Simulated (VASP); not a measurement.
Runs of VASP 6.6.1 on Mg. The structure is that of space group P6_3/mmc (No. 194), or close to it. The cells are those of the table. 

```csv
task,cell,k mesh,gap on the mesh (eV),pressure (GPa)
single point,"a = 3.209, b = 3.209, c = 5.210 Å, angles 90.0, 90.0, 120.0°, 2 atoms",6 × 6 × 4,none,-2.5
single point,"a = 3.182, b = 3.182, c = 5.099 Å, angles 90.0, 90.0, 120.0°, 2 atoms",15 × 15 × 8,none,-1.2
single point,"a = 3.119, b = 3.119, c = 4.998 Å, angles 90.0, 90.0, 120.0°, 2 atoms",15 × 15 × 8,none,(a)
relaxation of shape and atoms at fixed volume,"relaxed from a = 3.182, b = 3.182, c = 5.099 Å, angles 90.0, 90.0, 120.0°, 2 atoms",15 × 15 × 8,none,-1.2
single point,"a = 3.213, b = 3.213, c = 5.148 Å, angles 90.0, 90.0, 120.0°, 2 atoms",15 × 15 × 8,none,-2.2
single point,"a = 3.053, b = 3.053, c = 4.892 Å, angles 90.0, 90.0, 120.0°, 2 atoms",15 × 15 × 8,none,4.4
relaxation of shape and atoms at fixed volume,"relaxed from a = 3.086, b = 3.086, c = 4.946 Å, angles 90.0, 90.0, 120.0°, 2 atoms",15 × 15 × 8,none,2.7
```

Alike in all rows: level PBE+D3(BJ); potentials or basis VASP PAW PBE potentials, release 64 (Mg); no spin polarisation; cutoff (eV) 600; smearing gaussian 0.1 eV.

Task: Fill in the values left out.

Result: (a) 1.2.

Caveats: some runs use coarse meshes; the cell stands under pressure (at least some runs).

A gap of «none» marks levels without a gap at the run's occupations.

Wall time of the runs with 2 atoms in the input: PBE+D3(BJ) single point (5 runs), 9 to 39 s each; PBE+D3(BJ) cell relaxation (2 runs), 28 to 53 s each. They ran on one MPI rank of various AMD EPYC and Intel Xeon processors. Launch command: `mpirun -np 1 vasp_std > vasp.out`. This isn't a like-for-like benchmark. The hosts were shared with other jobs.
